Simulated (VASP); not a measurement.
# MgO (P6_3mc) in VASP: a series of runs

Aim: see how the results for MgO move with the level of theory and the settings. Levels: r2SCAN, r2SCAN+rVV10. Tasks: single point.

All numbers are computed with VASP 6.6.1; they aren't measurements. Logs are shortened: lines on timing, memory, paths and dates and some standing lists are left out, and cuts for length are marked.

## Step 1: The cell of the first run

The structure is hexagonal, space group P6_3mc (No. 186). Conventional cell: a = 3.288 Å, b = 3.288 Å, c = 5.034 Å, α = 90.00°, β = 90.00°, γ = 120.00°. Within 2.6 Å of Mg (site symmetry 3m) lie 4 O at 1.97 to 1.99 Å. Within 2.6 Å of O (site symmetry 3m) lie 4 Mg at 1.97 to 1.99 Å.

## Step 2: Single point, r2SCAN

File POSCAR:

```
MgO
1.0
    3.2882172536      0.0000000000      0.0000000000
   -1.6441086268      2.8476796748      0.0000000000
    0.0000000000      0.0000000000      5.0343661375
Mg O
2 2
Direct
    0.3333333333      0.6666666667     -0.0098385294
    0.6666666667      0.3333333333      0.4901614706
    0.3333333333      0.6666666667      0.3848385294
    0.6666666667      0.3333333333      0.8848385294
```

File INCAR.step1:

```
ALGO = Normal ; EDIFF = 1E-5
ENCUT = 660 ; GGA = PE
GGA_COMPAT = F ; ISMEAR = 1
LASPH = T ; LCHARG = F
LREAL = F ; LWAVE = T
NBANDS = 16 ; NELM = 120
PREC = Accurate ; SIGMA = 0.2
```

File INCAR.step2:

```
ALGO = Normal ; EDIFF = 1E-6
ENCUT = 660 ; GGA_COMPAT = F
ISIF = 2 ; ISMEAR = 1
ISTART = 1 ; LASPH = T
LCHARG = T ; LELF = T
LMIXTAU = T ; LREAL = F
LVHAR = T ; LWAVE = F
METAGGA = R2SCAN ; NBANDS = 16
NELM = 120 ; PREC = Accurate
SIGMA = 0.2
```

File KPOINTS:

```
k-points
0
Gamma
  6 6 4
```

Potentials or basis: VASP PAW PBE potentials, release 64 (Mg, O).

Started as:

```console
$ cat potpaw_PBE.64/Mg/POTCAR potpaw_PBE.64/O/POTCAR > POTCAR
$ cp INCAR.step1 INCAR
$ mpirun -np 1 vasp_std > vasp.out
$ cp INCAR.step2 INCAR
$ mpirun -np 1 vasp_std > vasp.out
```

OUTCAR:

```text
EDIFF = 1E-6
   ENCUT = 660
   ISIF = 2
   ISMEAR = 1
   ISTART = 1
   LASPH = T
   LREAL = F
   METAGGA = R2SCAN
   NELM = 120
   PREC = Accurate

 ion  position               nearest neighbor table
   1  0.333  0.667  0.990-   4 1.97   4 1.97   4 1.97   3 1.99   2 3.15   2 3.15   2 3.15   2 3.15
                             2 3.15   2 3.15
   2  0.667  0.333  0.490-   3 1.97   3 1.97   3 1.97   4 1.99   1 3.15   1 3.15   1 3.15   1 3.15
                             1 3.15   1 3.15
   3  0.333  0.667  0.385-   2 1.97   2 1.97   2 1.97   1 1.99
   4  0.667  0.333  0.885-   1 1.97   1 1.97   1 1.97   2 1.99

  LATTYP: Found a hexagonal cell.
 ALAT       =     3.2882172536
 C/A-ratio  =     1.5310320910

  Lattice vectors:

 A1 = (   3.2882172536,   0.0000000000,   0.0000000000)
 A2 = (  -1.6441086268,   2.8476796748,   0.0000000000)
 A3 = (   0.0000000000,   0.0000000000,   5.0343661375)

Analysis of symmetry for initial positions (statically):
=====================================================================
 Subroutine PRICEL returns:
 Original cell was already a primitive cell.

 Routine SETGRP: Setting up the symmetry group for a
 hexagonal supercell.

 Subroutine GETGRP returns: Found 12 space group operations
 (whereof  6 operations were pure point group operations)
 out of a pool of 24 trial point group operations.

The static configuration has the point symmetry C_3v.
 The point group associated with its full space group is C_6v.

Analysis of symmetry for dynamics (positions and initial velocities):
=====================================================================
 Subroutine PRICEL returns:
 Original cell was already a primitive cell.

 Routine SETGRP: Setting up the symmetry group for a
 hexagonal supercell.

 Subroutine GETGRP returns: Found 12 space group operations
 (whereof  6 operations were pure point group operations)
 out of a pool of 24 trial point group operations.

The dynamic configuration has the point symmetry C_3v.
 The point group associated with its full space group is C_6v.

 Subroutine INISYM returns: Found 12 space group operations
 (whereof  6 operations are pure point group operations),
 and found     1 'primitive' translations

----------------------------------------------------------------------------------------

                                     Primitive cell

  volume of cell :      47.1407

  direct lattice vectors                    reciprocal lattice vectors
     3.288217254  0.000000000  0.000000000     0.304116159  0.175581546  0.000000000
    -1.644108627  2.847679675  0.000000000     0.000000000  0.351163092  0.000000000
     0.000000000  0.000000000  5.034366138     0.000000000  0.000000000  0.198634738

  length of vectors
     3.288217254  3.288217254  5.034366138     0.351163092  0.351163092  0.198634738

  position of ions in fractional coordinates (direct lattice)
     0.333333333  0.666666667  0.990161471
     0.666666667  0.333333333  0.490161471
     0.333333333  0.666666667  0.384838529
     0.666666667  0.333333333  0.884838529

  ion indices of the primitive-cell ions
   primitive index   ion index
                 1           1
                 2           2
                 3           3
                 4           4

----------------------------------------------------------------------------------------

 KPOINTS: k-points

Automatic generation of k-mesh.
 Grid dimensions read from file:
 generate k-points for:    6    6    4

 Generating k-lattice:

  Cartesian coordinates                     Fractional coordinates (reciprocal lattice)
     0.050686026  0.029263591  0.000000000     0.166666667 -0.000000000  0.000000000
     0.000000000  0.058527182  0.000000000     0.000000000  0.166666667  0.000000000
     0.000000000  0.000000000  0.049658685     0.000000000  0.000000000  0.250000000

  Length of vectors
     0.058527182  0.058527182  0.049658685

  Shift w.r.t. Gamma in fractional coordinates (k-lattice)
     0.000000000  0.000000000  0.000000000

 Subroutine IBZKPT returns following result:
 ===========================================

 Found     21 irreducible k-points:

 Following reciprocal coordinates:
            Coordinates               Weight
  0.000000  0.000000  0.000000      1.000000
  0.166667  0.000000  0.000000      6.000000
  0.333333  0.000000  0.000000      6.000000
  0.500000  0.000000  0.000000      3.000000
  0.166667  0.166667  0.000000      6.000000
  0.333333  0.166667  0.000000     12.000000
[... 13 lines left out ...]
  0.333333  0.166667  0.500000     12.000000
  0.333333  0.333333  0.500000      2.000000
   k-points           NKPTS =     21   k-points in BZ     NKDIM =     21   number of bands    NBANDS=     16
   number of dos      NEDOS =    301   number of ions     NIONS =      4
   total plane-waves  NPLWV =  32928
   dimension x,y,z NGX =    28 NGY =   28 NGZ =   42
   dimension x,y,z NGXF=    56 NGYF=   56 NGZF=   84
   ions per type =               2   2
   NGX,Y,Z   is equivalent  to a cutoff of  14.16, 14.16, 13.87 a.u.
   NGXF,Y,Z  is equivalent  to a cutoff of  28.31, 28.31, 27.74 a.u.
 SYSTEM =  unknown system
   PREC   = accura    normal or accurate (medium, high low for compatibility)
   ISTART =      1    job   : 0-new  1-cont  2-samecut
   ICHARG =      0    charge: 1-file 2-atom 10-const
   ISPIN  =      1    spin polarized calculation?
   LNONCOLLINEAR =      F non collinear calculations
   LSORBIT =      F    spin-orbit coupling
   LASPH  =      T    aspherical Exc in radial PAW
   ENCUT  =  660.0 eV  48.51 Ry    6.96 a.u.   6.89  6.89 10.55*2*pi/ulx,y,z
   NELM   =    120;   NELMIN=  2; NELMDL=  0     # of ELM steps
   EDIFF  = 0.1E-05   stopping-criterion for ELM
   LREAL  =      F    real-space projection
   EDIFFG = 0.1E-04   stopping-criterion for IOM
   NSW    =      0    number of steps for IOM
   IBRION =     -1    ionic relax: 0-MD 1-quasi-New 2-CG
   NFREE  =      0    steps in history (QN), initial steepest desc. (CG)
   ISIF   =      2    stress and relaxation
   ISYM   =      2    0-nonsym 1-usesym 2-fastsym
   POTIM  = 0.5000    time-step for ionic-motion
   TEBEG  =    0.0;   TEEND  =   0.0 temperature during run
   PSTRESS=    0.0 pullay stress
   NELECT =      16.0000    total number of electrons
   NUPDOWN=      -1.0000    fix difference up-down
   EMIN   =  10.00;   EMAX   =-10.00  energy-range for DOS
   EFERMI =   0.00;   METHOD = LEGACY
   ISMEAR =     1;   SIGMA  =   0.20  broadening in eV -4-tet -1-fermi 0-gaus
   EFERMI_NEDOS =   21; number of points for ismear=-14 and -15
   IALGO  =     38    algorithm
   IMIX   =      4    mixing-type and parameters
     AMIX     =   0.40;   BMIX     =  1.00
     AMIX_MAG =   1.60;   BMIX_MAG =  1.00
  volume/ion in A,a.u.               =      11.79        79.53
  Fermi-wavevector in a.u.,A,eV,Ry     =   1.141956  2.157984 17.742859  1.304063
  Thomas-Fermi vector in A             =   2.278655
   LORBIT       =      0    0 simple, 1 ext, 2 COOP (PROOUT), +10 PAW based schemes
   METAGGA = R2SCAN    functional components
   LHFCALC =     F    Hartree Fock is set to
   AEXX    =    0.0000 exact exchange contribution
   IVDW    =     0    specifies the selected vdW correction
   LEPSILON=     F    determine dielectric tensor
   LRPA    =     F    only Hartree local field effects (RPA)
 non-spin polarized calculation
 Methfessel and Paxton  Order N= 1 SIGMA  =   0.20
  energy-cutoff  :      660.00
  volume of cell :       47.14
 maximum number of plane-waves:      1830
 NGX is ok and might be reduce to    28

 number of electron      15.9999996 magnetization

 Free energy of the ion-electron system (eV)
  ---------------------------------------------------
  ext. energy  EPLUGINS =         0.00000000
  ---------------------------------------------------
  free energy    TOTEN  =       -31.86640714 eV

  energy without entropy =      -31.87186795  energy(sigma->0) =      -31.86822741

 E-fermi :   0.6808     XC(G=0): -10.2036

 val. band max:        0.6684754668   @ k =   0.0000   0.0000   0.0000
 cond. band min:       4.8805146725   @ k =   0.0000   0.0000   0.0000
 fundamental gap:      4.2120392057
 Fermi energy:         0.6807666302

 k-point     1 :       0.0000    0.0000    0.0000
  band No.  band energies     occupation
      1     -16.4817      2.00000
      2     -15.7206      2.00000
      3      -2.5743      2.00000
      4      -0.0183      2.00001
      5      -0.0182      2.00001
      6       0.2951      2.02003
[... 8 lines left out ...]
     15      18.4114      0.00000
     16      18.4114      0.00000

 k-point     2 :       0.1667    0.0000    0.0000
  band No.  band energies     occupation
      1     -16.3506      2.00000
      2     -15.6762      2.00000
      3      -2.3072      2.00000
      4      -0.6898      2.00000
      5      -0.3393      2.00000
      6      -0.1832      2.00000
[... 8 lines left out ...]
     15      17.4487      0.00000
     16      17.7062      0.00000

 k-point     3 :       0.3333    0.0000    0.0000
  band No.  band energies     occupation
      1     -16.0511      2.00000
      2     -15.6121      2.00000
      3      -1.8909      2.00000
      4      -1.6092      2.00000
      5      -1.1328      2.00000
      6      -0.4427      2.00000
[... 8 lines left out ...]
     15      16.3078      0.00000
     16      17.5436      0.00000

 k-point     4 :       0.5000    0.0000    0.0000
  band No.  band energies     occupation
      1     -15.8541      2.00000
      2     -15.6206      2.00000
      3      -2.3714      2.00000
      4      -1.4959      2.00000
      5      -1.0389      2.00000
      6      -0.5557      2.00000
[... 8 lines left out ...]
     15      16.0178      0.00000
     16      17.9308      0.00000

 k-point     5 :       0.1667    0.1667    0.0000
  band No.  band energies     occupation
      1     -16.1338      2.00000
      2     -15.6224      2.00000
      3      -1.8331      2.00000
      4      -1.4457      2.00000
      5      -1.0516      2.00000
      6      -0.3111      2.00000
[... 8 lines left out ...]
     15      16.3046      0.00000
     16      17.7408      0.00000

 k-point     6 :       0.3333    0.1667    0.0000
  band No.  band energies     occupation
      1     -15.8624      2.00000
      2     -15.6142      2.00000
      3      -2.1254      2.00000
      4      -1.3746      2.00000
      5      -1.0715      2.00000
      6      -0.7731      2.00000
[... 8 lines left out ...]
     15      15.7984      0.00000
     16      17.8296      0.00000
[... 210 lines left out ...]
 k-point    18 :       0.5000    0.0000    0.5000
  band No.  band energies     occupation
      1     -15.7306      2.00000
      2     -15.7306      2.00000
      3      -2.4034      2.00000
      4      -2.4034      2.00000
      5      -0.1987      2.00000
      6      -0.1987      2.00000
[... 8 lines left out ...]
     15      16.9546      0.00000
     16      16.9546      0.00000

 k-point    19 :       0.1667    0.1667    0.5000
  band No.  band energies     occupation
      1     -15.8793      2.00000
      2     -15.8793      2.00000
      3      -1.8549      2.00000
      4      -1.8549      2.00000
      5      -0.3468      2.00000
      6      -0.3468      2.00000
[... 8 lines left out ...]
     15      16.9566      0.00000
     16      16.9566      0.00000

 k-point    20 :       0.3333    0.1667    0.5000
  band No.  band energies     occupation
      1     -15.7319      2.00000
      2     -15.7319      2.00000
      3      -2.1710      2.00000
      4      -2.1710      2.00000
      5      -0.7415      2.00000
      6      -0.7415      2.00000
[... 8 lines left out ...]
     15      17.1819      0.00000
     16      17.1819      0.00000

 k-point    21 :       0.3333    0.3333    0.5000
  band No.  band energies     occupation
      1     -15.6828      2.00000
      2     -15.6828      2.00000
      3      -1.8728      2.00000
      4      -1.8728      2.00000
      5      -1.4024      2.00000
      6      -1.4024      2.00000
[... 8 lines left out ...]
     15      17.5908      0.00000
     16      17.5908      0.00000

------------------------ aborting loop because EDIFF is reached ----------------------------------------

  FORCE on cell =-STRESS in cart. coord.  units (eV):
  Direction    XX          YY          ZZ          XY          YZ          ZX
  --------------------------------------------------------------------------------------
  -------------------------------------------------------------------------------------
  Total       -0.2338627     -0.2338627     -0.2271013      0.0000000      0.0000000      0.0000000
  in kB       -7.9483167     -7.9483167     -7.7185147      0.0000000      0.0000000      0.0000000
  external PRESSURE =      -7.8717160 kB  Pullay stress =       0.0000000 kB

 VOLUME and BASIS-vectors are now :
 -----------------------------------------------------------------------------
  energy-cutoff  :      660.00
  volume of cell :       47.14
      direct lattice vectors                 reciprocal lattice vectors
     3.288217254  0.000000000  0.000000000     0.304116159  0.175581546  0.000000000
    -1.644108627  2.847679675  0.000000000     0.000000000  0.351163092  0.000000000
     0.000000000  0.000000000  5.034366138     0.000000000  0.000000000  0.198634738

 POSITION                                       TOTAL-FORCE (eV/Angst)
 -----------------------------------------------------------------------------------
     -0.00000      1.89845      4.98484         0.000000     -0.000000     -0.003184
      1.64411      0.94923      2.46765         0.000000      0.000000     -0.003184
     -0.00000      1.89845      1.93742         0.000000     -0.000000      0.003184
      1.64411      0.94923      4.45460        -0.000000      0.000000      0.003184
 -----------------------------------------------------------------------------------
    total drift:                               -0.000000      0.000000      0.018932

  FREE ENERGIE OF THE ION-ELECTRON SYSTEM (eV)
  ---------------------------------------------------
  free  energy   TOTEN  =       -31.8664071354 eV

  energy  without entropy=      -31.8718679506  energy(sigma->0) =      -31.86822741
```

It took 65 s on 1 thread of Intel Xeon 8259CL, shared host; peak memory 0.19 GiB.

Results:

| Property | Result |
| --- | --- |
| Free energy | -31.8664 eV |
| Pressure | -0.8 GPa |
| Largest force | 0.003 eV/Å |
| Band gap on the k mesh | 4.21 eV |

Forces on the atoms (eV/Å):
```
Mg   0.000  0.000 -0.003
Mg   0.000  0.000 -0.003
O    0.000  0.000  0.003
O    0.000  0.000  0.003
```

Levels at points of the mesh, in eV from the valence-band top:
| k point | band 6 | band 7 | band 8 | band 9 | band 10 | band 11 |
| --- | --- | --- | --- | --- | --- | --- |
| (0.00, 0.00, 0.00) | -0.37 | -0.37 | 0.00 | 4.21 | 9.44 | 11.17 |
| (0.50, 0.00, 0.00) | -1.22 | -0.78 | -0.47 | 8.59 | 8.84 | 10.13 |
| (0.00, 0.00, 0.50) | -0.53 | -0.53 | -0.53 | 6.72 | 6.72 | 14.19 |
| (0.50, 0.00, 0.50) | -0.87 | -0.70 | -0.70 | 8.16 | 8.16 | 11.81 |

Caveat: the structure was generated, so it needn't be the stable form of MgO; the PAW data sets were made with another functional, which shifts forces and pressure a little.

(Continued in part 2 of 2.)
